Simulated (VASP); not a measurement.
# SnSe2 in VASP: single point with HSE06

Aim: the single point of SnSe2 with HSE06.

Everything below comes from runs of VASP 6.6.1. Logs are shortened: lines on timing, memory, paths and dates and some standing lists are left out, and cuts for length are marked.

**1. The cell of the first run**

The cell holds a slab with vacuum, 3 atoms: a = 3.816 Å, b = 3.816 Å, c = 30.532 Å, α = 90.00°, β = 90.00°, γ = 120.00°.

**2. Single point, HSE06 (strain +1.5%)**

The input, POSCAR:

```
SnSe2
1.0
    3.8163046813      0.0000000000      0.0000000000
   -1.9081523407      3.3050168026      0.0000000000
    0.0000000000      0.0000000000     30.5319178408
Sn Se
1 2
Direct
    0.3333333333      0.6666666667      0.2947734907
    0.6666666667      0.3333333333      0.3504649269
    0.6666666667      0.3333333333      0.2390820545
```

The input, INCAR.step1:

```
SYSTEM = SnSe2
PREC     = Accurate       ! precision mode
ENCUT    = 520            ! plane-wave cutoff, eV
EDIFF    = 1E-5           ! SCF threshold, eV
ISMEAR   = -1             ! smearing method
SIGMA    = 0.02           ! smearing width, eV
LREAL    = .FALSE.        ! projectors in reciprocal space
LASPH    = .TRUE.         ! aspherical terms in the spheres
NELM     = 60             ! most SCF steps
ALGO     = Normal         ! electronic algorithm
ISIF     = 2              ! what is computed and relaxed
LWAVE    = .TRUE.         ! write WAVECAR
LDIPOL   = .TRUE.       
IDIPOL   = 3            
DIPOL    = 0.5 0.5 0.295
NBANDS   = 20             ! bands
GGA      = PE             ! functional
```

The input, INCAR.step2:

```
SYSTEM = SnSe2
PREC     = Accurate       ! precision mode
ENCUT    = 520            ! plane-wave cutoff, eV
EDIFF    = 1E-6           ! SCF threshold, eV
ISMEAR   = -1             ! smearing method
SIGMA    = 0.02           ! smearing width, eV
LREAL    = .FALSE.        ! projectors in reciprocal space
LASPH    = .TRUE.         ! aspherical terms in the spheres
NELM     = 60             ! most SCF steps
ALGO     = Normal         ! electronic algorithm
ISIF     = 2              ! what is computed and relaxed
LWAVE    = .FALSE.        ! write WAVECAR
LCHARG   = .TRUE.         ! write CHGCAR
LDIPOL   = .TRUE.       
IDIPOL   = 3            
DIPOL    = 0.5 0.5 0.295
GGA      = PE             ! functional
LHFCALC  = .TRUE.         ! exact exchange
HFSCREEN = 0.2079         ! screening, 1/A
PRECFOCK = Normal       
LELF     = .TRUE.         ! ELF
LVHAR    = .TRUE.       
LVACPOTAV= .TRUE.       
NBANDS   = 20             ! bands
ISTART   = 1
```

The input, KPOINTS:

```
Automatic mesh
0
G
  6 6 1
  0 0 0
```

Potentials or basis: VASP PAW PBE potentials, release 64 (Sn_d, Se).

On the command line:

```sh
$ cat potpaw_PBE.64/Sn_d/POTCAR potpaw_PBE.64/Se/POTCAR > POTCAR
$ cp INCAR.step1 INCAR
$ mpirun -np 1 vasp_std > vasp.out
$ cp INCAR.step2 INCAR
$ mpirun -np 1 vasp_std > vasp.out
```

OUTCAR:

```text
SYSTEM = SnSe2
   PREC = Accurate
   ENCUT = 520
   EDIFF = 1E-6
   ISMEAR = -1
   LREAL = .FALSE.
   LASPH = .TRUE.
   NELM = 60
   ISIF = 2
   GGA = PE
   LHFCALC = .TRUE.
   HFSCREEN = 0.2079
   PRECFOCK = Normal
   ISTART = 1

 ion  position               nearest neighbor table
   1  0.333  0.667  0.295-   2 2.78   3 2.78   2 2.78   3 2.78   2 2.78   3 2.78
   2  0.667  0.333  0.350-   1 2.78   1 2.78   1 2.78
   3  0.667  0.333  0.239-   1 2.78   1 2.78   1 2.78

  LATTYP: Found a hexagonal cell.
 ALAT       =     3.8163046813
 C/A-ratio  =     8.0003879120

  Lattice vectors:

 A1 = (   3.8163046813,   0.0000000000,   0.0000000000)
 A2 = (  -1.9081523407,   3.3050168026,   0.0000000000)
 A3 = (   0.0000000000,   0.0000000000,  30.5319178408)

Analysis of symmetry for initial positions (statically):
=====================================================================
 Subroutine PRICEL returns:
 Original cell was already a primitive cell.

 Routine SETGRP: Setting up the symmetry group for a
 hexagonal supercell.

 Subroutine GETGRP returns: Found 12 space group operations
 (whereof  6 operations were pure point group operations)
 out of a pool of 24 trial point group operations.

The static configuration has the point symmetry C_3v.
 The point group associated with its full space group is D_3h.

Analysis of symmetry for dynamics (positions and initial velocities):
=====================================================================
 Subroutine PRICEL returns:
 Original cell was already a primitive cell.

 Routine SETGRP: Setting up the symmetry group for a
 hexagonal supercell.

 Subroutine GETGRP returns: Found 12 space group operations
 (whereof  6 operations were pure point group operations)
 out of a pool of 24 trial point group operations.

The dynamic configuration has the point symmetry C_3v.
 The point group associated with its full space group is D_3h.

 Subroutine INISYM returns: Found 12 space group operations
 (whereof  6 operations are pure point group operations),
 and found     1 'primitive' translations

----------------------------------------------------------------------------------------

                                     Primitive cell

  volume of cell :     385.0976

  direct lattice vectors                    reciprocal lattice vectors
     3.816304681  0.000000000  0.000000000     0.262033586  0.151285161  0.000000000
    -1.908152341  3.305016803  0.000000000     0.000000000  0.302570323  0.000000000
     0.000000000  0.000000000 30.531917841     0.000000000  0.000000000  0.032752610

  length of vectors
     3.816304681  3.816304681 30.531917841     0.302570323  0.302570323  0.032752610

  position of ions in fractional coordinates (direct lattice)
     0.333333333  0.666666667  0.294773491
     0.666666667  0.333333333  0.350464927
     0.666666667  0.333333333  0.239082055

  ion indices of the primitive-cell ions
   primitive index   ion index
                 1           1
                 2           2
                 3           3

----------------------------------------------------------------------------------------

 KPOINTS: Automatic mesh

Automatic generation of k-mesh.
 Grid dimensions read from file:
 generate k-points for:    6    6    1

 Generating k-lattice:

  Cartesian coordinates                     Fractional coordinates (reciprocal lattice)
     0.043672264  0.025214194  0.000000000     0.166666667  0.000000000  0.000000000
     0.000000000  0.050428387  0.000000000     0.000000000  0.166666667  0.000000000
     0.000000000  0.000000000  0.032752610     0.000000000  0.000000000  1.000000000

  Length of vectors
     0.050428387  0.050428387  0.032752610

  Shift w.r.t. Gamma in fractional coordinates (k-lattice)
     0.000000000  0.000000000  0.000000000

 Subroutine IBZKPT returns following result:
 ===========================================

 Found      7 irreducible k-points:

 Following reciprocal coordinates:
            Coordinates               Weight
  0.000000  0.000000  0.000000      1.000000
  0.166667 -0.000000  0.000000      6.000000
  0.333333  0.000000  0.000000      6.000000
  0.500000 -0.000000  0.000000      3.000000
  0.166667  0.166667  0.000000      6.000000
  0.333333  0.166667  0.000000     12.000000
  0.333333  0.333333  0.000000      2.000000
   k-points           NKPTS =      7   k-points in BZ     NKDIM =     36   number of bands    NBANDS=     20
   number of dos      NEDOS =    301   number of ions     NIONS =      3
   total plane-waves  NPLWV = 188160
   dimension x,y,z NGX =    28 NGY =   28 NGZ =  240
   dimension x,y,z NGXF=    56 NGYF=   56 NGZF=  480
   ions per type =               1   2
   NGX,Y,Z   is equivalent  to a cutoff of  12.20, 12.20, 13.07 a.u.
   NGXF,Y,Z  is equivalent  to a cutoff of  24.39, 24.39, 26.14 a.u.
 SYSTEM =  SnSe2
   PREC   = accura    normal or accurate (medium, high low for compatibility)
   ISTART =      1    job   : 0-new  1-cont  2-samecut
   ICHARG =      0    charge: 1-file 2-atom 10-const
   ISPIN  =      1    spin polarized calculation?
   LNONCOLLINEAR =      F non collinear calculations
   LSORBIT =      F    spin-orbit coupling
   LASPH  =      T    aspherical Exc in radial PAW
   ENCUT  =  520.0 eV  38.22 Ry    6.18 a.u.   7.10  7.10 56.77*2*pi/ulx,y,z
   NELM   =     60;   NELMIN=  2; NELMDL=  0     # of ELM steps
   EDIFF  = 0.1E-05   stopping-criterion for ELM
   LREAL  =      F    real-space projection
   EDIFFG = 0.1E-04   stopping-criterion for IOM
   NSW    =      0    number of steps for IOM
   IBRION =     -1    ionic relax: 0-MD 1-quasi-New 2-CG
   NFREE  =      0    steps in history (QN), initial steepest desc. (CG)
   ISIF   =      2    stress and relaxation
   ISYM   =      3    0-nonsym 1-usesym 2-fastsym
   POTIM  = 0.5000    time-step for ionic-motion
   TEBEG  =    0.0;   TEEND  =   0.0 temperature during run
   PSTRESS=    0.0 pullay stress
   NELECT =      26.0000    total number of electrons
   NUPDOWN=      -1.0000    fix difference up-down
   EMIN   =  10.00;   EMAX   =-10.00  energy-range for DOS
   EFERMI =   0.00;   METHOD = LEGACY
   ISMEAR =    -1;   SIGMA  =   0.02  broadening in eV -4-tet -1-fermi 0-gaus
   EFERMI_NEDOS =   21; number of points for ismear=-14 and -15
   IALGO  =     38    algorithm
   IMIX   =      1    mixing-type and parameters
     AMIX     =   0.40;   BMIX     =  1.00
     AMIX_MAG =   1.60;   BMIX_MAG =  1.00
  volume/ion in A,a.u.               =     128.37       866.26
  Fermi-wavevector in a.u.,A,eV,Ry     =   0.666616  1.259721  6.046113  0.444377
  Thomas-Fermi vector in A             =   1.740972
   LORBIT       =      0    0 simple, 1 ext, 2 COOP (PROOUT), +10 PAW based schemes
   GGA     = PE    functional components
   LHFCALC =     T    Hartree Fock is set to
   PRECFOCK=normal    Normal, Fast or Accurate (Low or Medium for compatibility)
   ENCUT4O =  -1.0   cutoff for four orbital integrals eV
   NKREDX  =     1    reduce k-point grid by
   NKREDY  =     1    reduce k-point grid by
   NKREDZ  =     1    reduce k-point grid by
   AEXX    =    0.2500 exact exchange contribution
   HFSCREEN=    0.2079 screening length (either q_TF or 0.3 A-1)
   HFSCREENC=   0.2079 screening length for correlation (either q_TF or 0.3 A-1)
   ENCUTFOCK=  -1.0 apply spherical cutoff to Coloumb kernel
   IVDW    =     0    specifies the selected vdW correction
   LEPSILON=     F    determine dielectric tensor
   LRPA    =     F    only Hartree local field effects (RPA)
 non-spin polarized calculation
  energy-cutoff  :      520.00
  volume of cell :      385.10
 maximum number of plane-waves:     10443
  NGX = 24; NGY = 24; NGZ =180

 number of electron      25.9999999 magnetization

 dipolmoment           0.000000      0.000000     -0.000011 electrons x Angstroem

 Free energy of the ion-electron system (eV)
  ---------------------------------------------------
  ext. energy  EPLUGINS =         0.00000000
  ---------------------------------------------------
  free energy    TOTEN  =       -13.62532920 eV

  energy without entropy =      -13.62532920  energy(sigma->0) =      -13.62532920

 E-fermi :  -3.8237     XC(G=0):  -1.9050

 val. band max:       -4.1559720482   @ k =   0.0000   0.0000   0.0000
 cond. band min:      -3.4832973824   @ k =   0.5000  -0.0000   0.0000
 fundamental gap:      0.6726746657
 Fermi energy:        -3.8237270851

 k-point     1 :       0.0000    0.0000    0.0000
  band No.  band energies     occupation
      1     -28.0395      2.00000
      2     -28.0395      2.00000
      3     -27.9666      2.00000
      4     -27.9666      2.00000
      5     -27.9524      2.00000
      6     -19.2212      2.00000
[... 12 lines left out ...]
     19       1.9930      0.00000
     20       2.1918      0.00000

 k-point     2 :       0.1667   -0.0000    0.0000
  band No.  band energies     occupation
      1     -28.0432      2.00000
      2     -28.0275      2.00000
      3     -27.9781      2.00000
      4     -27.9688      2.00000
      5     -27.9457      2.00000
      6     -18.9471      2.00000
[... 12 lines left out ...]
     19       2.3155      0.00000
     20       2.5669      0.00000

 k-point     3 :       0.3333    0.0000    0.0000
  band No.  band energies     occupation
      1     -28.0516      2.00000
      2     -28.0034      2.00000
      3     -28.0007      2.00000
      4     -27.9732      2.00000
      5     -27.9314      2.00000
      6     -18.2712      2.00000
[... 12 lines left out ...]
     19       3.1608      0.00000
     20       3.6888      0.00000

 k-point     4 :       0.5000   -0.0000    0.0000
  band No.  band energies     occupation
      1     -28.0562      2.00000
      2     -28.0118      2.00000
      3     -27.9913      2.00000
      4     -27.9753      2.00000
      5     -27.9240      2.00000
      6     -17.8246      2.00000
[... 12 lines left out ...]
     19       4.1220      0.00000
     20       4.8883      0.00000

 k-point     5 :       0.1667    0.1667    0.0000
  band No.  band energies     occupation
      1     -28.0447      2.00000
      2     -28.0141      2.00000
      3     -27.9934      2.00000
      4     -27.9737      2.00000
      5     -27.9352      2.00000
      6     -18.4642      2.00000
[... 12 lines left out ...]
     19       2.8492      0.00000
     20       3.3279      0.00000

 k-point     6 :       0.3333    0.1667    0.0000
  band No.  band energies     occupation
      1     -28.0453      2.00000
      2     -28.0074      2.00000
      3     -28.0011      2.00000
      4     -27.9798      2.00000
      5     -27.9254      2.00000
      6     -17.8435      2.00000
[... 12 lines left out ...]
     19       3.9075      0.00000
     20       4.7821      0.00000

 k-point     7 :       0.3333    0.3333    0.0000
  band No.  band energies     occupation
      1     -28.0315      2.00000
      2     -28.0093      2.00000
      3     -28.0068      2.00000
      4     -27.9869      2.00000
      5     -27.9238      2.00000
      6     -17.6047      2.00000
[... 12 lines left out ...]
     19       4.9154      0.00000
     20       4.9202      0.00000

------------------------ aborting loop because EDIFF is reached ----------------------------------------

  FORCE on cell =-STRESS in cart. coord.  units (eV):
  Direction    XX          YY          ZZ          XY          YZ          ZX
  --------------------------------------------------------------------------------------
  -------------------------------------------------------------------------------------
  Total       -1.5940934     -1.5940934     -0.7391062      0.0000000     -0.0000000     -0.0000000
  in kB       -6.6321381     -6.6321381     -3.0750106      0.0000000     -0.0000000     -0.0000000
  external PRESSURE =      -5.4464289 kB  Pullay stress =       0.0000000 kB

 VOLUME and BASIS-vectors are now :
 -----------------------------------------------------------------------------
  energy-cutoff  :      520.00
  volume of cell :      385.10
      direct lattice vectors                 reciprocal lattice vectors
     3.816304681  0.000000000  0.000000000     0.262033586  0.151285161  0.000000000
    -1.908152341  3.305016803  0.000000000     0.000000000  0.302570323  0.000000000
     0.000000000  0.000000000 30.531917841     0.000000000  0.000000000  0.032752610

 POSITION                                       TOTAL-FORCE (eV/Angst)
 -----------------------------------------------------------------------------------
     -0.00000      2.20334      9.00000         0.000000      0.000000      0.000000
      1.90815      1.10167     10.70037        -0.000000      0.000000     -0.211042
      1.90815      1.10167      7.29963         0.000000     -0.000000      0.211042
 -----------------------------------------------------------------------------------
    total drift:                                0.000000      0.000000     -0.000020

  FREE ENERGIE OF THE ION-ELECTRON SYSTEM (eV)
  ---------------------------------------------------
  free  energy   TOTEN  =       -13.6253292036 eV

  energy  without entropy=      -13.6253291988  energy(sigma->0) =      -13.62532920

 vacuum level on the upper side and lower side of the slab         2.069         2.070
```

It took 1.9 h on 1 thread of Oxide Virtual Turin-like, shared host; peak memory 0.64 GiB.

Results:

```
Free energy            : -13.6253 eV
Largest force          : 0.211 eV/Å
Band gap on the k mesh : 0.67 eV (least direct gap 1.04 eV)
```

Forces on the atoms (eV/Å):
```
Sn   0.000  0.000  0.000
Se   0.000  0.000 -0.211
Se   0.000  0.000  0.211
```

Caveat: the cell differs from its parent crystal (strain +1.5%); the PAW data sets were made with another functional, which shifts forces and pressure a little; spin-orbit coupling is left out, which moves the levels of the heavy elements.
